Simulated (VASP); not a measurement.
SrMg, 2 atoms in the cell. Symmetry: R-3m, No. 166, trigonal system. The conventional cell has a = 4.215 Å, b = 4.215 Å, c = 17.102 Å, α = 90.00°, β = 90.00°, γ = 120.00°. Sr (site symmetry -3m) has 6 Mg at 3.75 Å and 6 Sr at 4.22 Å within 4.9 Å. Mg (site symmetry -3m) has 6 Sr at 3.75 Å and 6 Mg at 4.22 Å within 4.9 Å. 

```yaml
Program: VASP 6.6.1
Task: single point
Functional: PBEsol
Potentials_or_basis: VASP PAW PBE potentials, release 64 (Sr_sv, Mg)
Cutoff: 520 eV
k_mesh: 8 × 8 × 8
Occupations: fermi-dirac, width 0.1 eV
Spin: no spin polarisation
Dipole_correction: no
Further_INCAR_settings: ALGO = Normal; EDIFF = 1e-06; NBANDS = 13
```

Potentials or basis: VASP PAW PBE potentials, release 64 (Sr_sv, Mg).

Run with:

```bash
$ cat potpaw_PBE.64/Sr_sv/POTCAR potpaw_PBE.64/Mg/POTCAR > POTCAR
$ mpirun -np 1 vasp_std > vasp.out
```

Hardware: 1 thread of Intel(R) Xeon(R) Platinum 8259CL CPU @ 2.50GHz (Skylake/Cascade Lake), with other jobs on the host.

Problem. How long does it take, and how much memory?

Solution. It took 2.4 min on 1 thread of Intel(R) Xeon(R) Platinum 8259CL CPU @ 2.50GHz (Skylake/Cascade Lake) (shared host), peak memory 0.36 GiB. Counts: scf iterations 12, k points 65.
